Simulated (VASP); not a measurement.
**InTeS3 (a cell with a defect): single point with PBE**

Crystal: InTeS3 (a cell with a defect).

```
S Te In
1.0
     1.95508    3.47189    0.02597
    -2.03925    3.52049   -0.01367
    -1.91523    1.20688    9.98497
S Te In
3 1 1
Direct
  0.24966 0.19072 0.15451
  0.77601 0.75417 0.85021
  0.07498 0.07432 0.00338
  0.23559 0.56164 0.66944
  0.78661 0.40648 0.32466
```

```json
{
 "Program": "VASP 6.6.1",
 "Task": "single point",
 "Functional": "PBE",
 "Potentials or basis": "VASP PAW PBE potentials, release 64 (S, Te, In_d)",
 "Cutoff": "400 eV",
 "k mesh": "4 × 4 × 2",
 "Occupations": "methfessel-paxton, width 0.15 eV",
 "Spin": "no spin polarisation",
 "Dipole correction": "no",
 "Further INCAR settings": "ALGO = Normal; EDIFF = 1e-06; NBANDS = 26"
}
```

* Pressure: 1.0 GPa
* Largest force: 2.290 eV/Å

Forces in eV/Å, atoms in the order of the input:
```
S    0.842  1.708  1.272
S    0.788 -0.404 -1.236
S   -0.311 -0.602 -1.593
Te  -0.334 -0.253  0.634
In  -0.985 -0.449  0.924
```

Stress tensor (GPa, compression positive):
```
-0.78  1.99 -2.25
 1.99  0.89  2.76
-2.25  2.76  2.92
```

Levels at points of the mesh, in eV from the Fermi level:
```csv
k point,band 14,band 15,band 16,band 17,band 18,band 19,band 20,band 21,band 22,band 23
"(0.00, 0.00, 0.00)",-2.78,-1.98,-1.40,-0.96,-0.38,0.16,0.42,1.81,3.08,3.78
"(0.50, 0.00, 0.00)",-3.20,-2.97,-2.25,-1.21,-0.74,0.13,0.82,1.55,2.30,3.95
"(0.00, 0.50, 0.00)",-3.30,-2.72,-1.70,-1.01,-0.82,-0.29,0.63,1.87,2.62,3.87
"(0.50, 0.50, 0.00)",-3.45,-2.81,-2.17,-0.98,-0.57,-0.06,1.11,1.35,1.85,2.86
"(0.00, 0.00, 0.50)",-2.78,-1.99,-1.56,-0.78,-0.50,0.17,0.44,1.94,2.91,3.79
"(0.50, 0.00, 0.50)",-3.31,-2.98,-2.38,-1.05,-0.28,0.01,0.74,1.17,2.39,3.95
"(0.00, 0.50, 0.50)",-3.17,-2.30,-1.77,-1.62,-0.95,-0.37,1.30,2.05,2.44,3.66
"(0.50, 0.50, 0.50)",-3.57,-2.67,-1.74,-1.11,-0.32,-0.13,0.30,1.51,2.05,2.84
```

Wall time 110 s on 1 thread of Intel Xeon 8259CL, with other jobs on the host, peak memory 0.24 GiB.

Caveat: the k points lie up to 0.46 Å⁻¹ apart; spin-orbit coupling is left out, which moves the levels of the heavy elements.
